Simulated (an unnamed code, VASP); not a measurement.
## Zn2C in VASP and in the unnamed code

```
CELL_PARAMETERS angstrom
0.02217 2.57795 2.57795
2.57795 0.02217 2.57795
2.60012 2.60012 0.00000
ATOMIC_POSITIONS crystal
C 0.00000 0.00000 0.00000
Zn 0.25000 0.25000 0.25000
Zn 0.75000 0.75000 0.75000
```

Change from the starting cell: shear_xy strain +1.7%.

Alike in both runs: task single point; functional PBE; k mesh 8 × 8 × 8; occupations fermi-dirac, width 0.02 eV; no spin polarisation.

|  | VASP | unnamed code |
| --- | --- | --- |
| version | VASP 6.6.1 | unnamed code |
| potentials or method | VASP PAW PBE potentials, release 64 (C, Zn) | plane waves, PAW |
| plane-wave cutoff (eV) | 600 | 420 |
| valence electrons in the cell | 28 | 28 |

The unnamed code gave:

* pressure (GPa): 4.3
* traceless stress, the component that is largest in VASP (GPa): -1.04
* rms of the force components (eV/Å): 0.003

Which values does VASP return?

Pressure (GPa): 4.9; traceless stress, the component that is largest in VASP (GPa): -1.07; rms of the force components (eV/Å): 0.003.

Atom by atom the forces differ by 0.001 eV/Å (rms over components). The functional is the same, so the differences come from potentials, cutoffs and numerics.

Cost of the runs:

- unnamed code: 2.7 s of wall time on 4 threads of an Arm Neoverse N1, started by `dft run input.yaml --threads 4 --pin off --max-ram 3686MiB --backend cpu --events-out ev --progress --plain --runs-dir out`.

Each time is that of a single run on a host shared with other jobs, which can slow it. A run may also have computed things that aren't shown. The unnamed code was a development build.
